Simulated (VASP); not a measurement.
Input of a VASP 6.6.1 run:

The input INCAR:

```
SYSTEM = C
PREC = Accurate ; ENCUT = 520
EDIFF = 1E-6 ; ISMEAR = 0
SIGMA = 0.05 ; LREAL = Auto
LASPH = .TRUE. ; NELM = 60
ALGO = Normal ; ISIF = 2
LWAVE = .FALSE. ; LCHARG = .FALSE.
LDIPOL = .TRUE. ; IDIPOL = 3
DIPOL = 0.5 0.5 0.500 ; GGA = PE
IVDW = 12 ; IBRION = 2
NSW = 90 ; EDIFFG = -0.03
KPAR = 2
```

File KPOINTS:

```
regular mesh
0
G
  6 6 1
  0 0 0
```

The input POSCAR:

```
C
1.0
    4.9300990165      0.0000000000      0.0000000000
   -2.4650495082      4.2695909914      0.0000000000
    0.0000000000      0.0000000000     23.6987123400
C
24
Selective dynamics
Direct
    0.8333333333      0.6666666667      0.3586692761  F F F
    0.8333333333      0.1666666667      0.3586692761  F F F
    0.3333333333      0.6666666667      0.3586692761  F F F
    0.3333333333      0.1666666667      0.3586692761  F F F
    0.6666666667      0.3333333333      0.3587372126  F F F
    0.6666666667      0.8333333333      0.3587372126  F F F
    0.1666666667      0.3333333333      0.3587372126  F F F
    0.1666666667      0.8333333333      0.3587372126  F F F
    0.1666666667      0.8333333333      0.4999660318  T T T
    0.1666666667      0.3333333333      0.4999660318  T T T
    0.6666666667      0.8333333333      0.4999660318  T T T
    0.6666666667      0.3333333333      0.4999660318  T T T
    0.0000000000      0.5000000000      0.5000339682  T T T
    0.0000000000      0.0000000000      0.5000339682  T T T
    0.5000000000      0.5000000000      0.5000339682  T T T
    0.5000000000      0.0000000000      0.5000339682  T T T
    0.5000000000      0.0000000000      0.6412627874  T T T
    0.5000000000      0.5000000000      0.6412627874  T T T
    0.0000000000      0.0000000000      0.6412627874  T T T
    0.0000000000      0.5000000000      0.6412627874  T T T
    0.3333333333      0.6666666667      0.6413307239  T T T
    0.3333333333      0.1666666667      0.6413307239  T T T
    0.8333333333      0.6666666667      0.6413307239  T T T
    0.8333333333      0.1666666667      0.6413307239  T T T
```

Potentials or basis: VASP PAW PBE potentials, release 64 (C).

The run is started by

```bash
$ cat potpaw_PBE.64/C/POTCAR > POTCAR
$ mpirun -np 2 vasp_std > vasp.out
```

Question: Estimate the dispersion energy per atom.

Answer: -0.132 eV.

Final structure:
```yaml
crystal:
  lattice:
    - [4.93010, 0.00000, 0.00000]
    - [-2.46505, 4.26959, 0.00000]
    - [0.00000, 0.00000, 23.69871]
  atoms:
    - { symbol: C, position: [0.83333, 0.66667, 0.35867] }
    - { symbol: C, position: [0.83333, 0.16667, 0.35867] }
    - { symbol: C, position: [0.33333, 0.66667, 0.35867] }
    - { symbol: C, position: [0.33333, 0.16667, 0.35867] }
    - { symbol: C, position: [0.66667, 0.33333, 0.35874] }
    - { symbol: C, position: [0.66667, 0.83333, 0.35874] }
    - { symbol: C, position: [0.16667, 0.33333, 0.35874] }
    - { symbol: C, position: [0.16667, 0.83333, 0.35874] }
    - { symbol: C, position: [0.16667, 0.83333, 0.49997] }
    - { symbol: C, position: [0.16667, 0.33333, 0.49997] }
    - { symbol: C, position: [0.66667, 0.83333, 0.49997] }
    - { symbol: C, position: [0.66667, 0.33333, 0.49997] }
    - { symbol: C, position: [0.00000, 0.50000, 0.50003] }
    - { symbol: C, position: [0.00000, 0.00000, 0.50003] }
    - { symbol: C, position: [0.50000, 0.50000, 0.50003] }
    - { symbol: C, position: [0.50000, 0.00000, 0.50003] }
    - { symbol: C, position: [0.50000, 0.00000, 0.64126] }
    - { symbol: C, position: [0.50000, 0.50000, 0.64126] }
    - { symbol: C, position: [0.00000, 0.00000, 0.64126] }
    - { symbol: C, position: [0.00000, 0.50000, 0.64126] }
    - { symbol: C, position: [0.33333, 0.66667, 0.64133] }
    - { symbol: C, position: [0.33333, 0.16667, 0.64133] }
    - { symbol: C, position: [0.83333, 0.66667, 0.64133] }
    - { symbol: C, position: [0.83333, 0.16667, 0.64133] }
```

Caveat: the relaxation stopped at its first step, so nothing moved.

The PBE+D3(BJ) relaxation behind this (24 atoms in its input) took 5.8 min of wall time on 2 MPI ranks of Intel Xeon Platinum 8559C (Emerald Rapids). The host was shared, so the time is rough.
